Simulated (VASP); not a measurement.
Input of a VASP 6.6.1 run:

The input INCAR:

```
  ALGO = Normal
  EDIFF = 1E-6
  ENCUT = 520
  GGA = PE
  ISIF = 2
  ISMEAR = 0
  ISPIN = 2
  LASPH = T
  LCHARG = F
  LMAXMIX = 4
  LORBIT = 11
  LREAL = F
  LWAVE = F
  MAGMOM = 0.05 0
  NBANDS = 18
  NELM = 150
  PREC = Accurate
  SIGMA = 0.05
```

Contents of KPOINTS:

```
k-points
0
Gamma
  12 12 12
```

File POSCAR:

```
ReS
1.0
    0.0000000000      2.5694184690      2.5694184690
    2.5694184690      0.0000000000      2.5694184690
    2.5694184690      2.5694184690      0.0000000000
Re S
1 1
Direct
    0.0000000000      0.0000000000      0.0000000000
    0.2500000000      0.2500000000      0.2500000000
```

Potentials or basis: VASP PAW PBE potentials, release 64 (Re, S).

Launch:

```sh
$ cat potpaw_PBE.64/Re/POTCAR potpaw_PBE.64/S/POTCAR > POTCAR
$ mpirun -np 1 vasp_std > vasp.out
```

**Question.** Estimate the pressure.

**Answer.** 13.3 GPa.

**Question.** Predict the net moment.

**Answer.** 0.01 μB per cell.

Caveat: the cell stands under pressure.

Time and hardware: the PBE single point behind this (2 atoms in its input) needed 54 s of wall time on one MPI rank of AMD EPYC 9R45 (Zen 5). The host was shared with other jobs, which can slow a run.
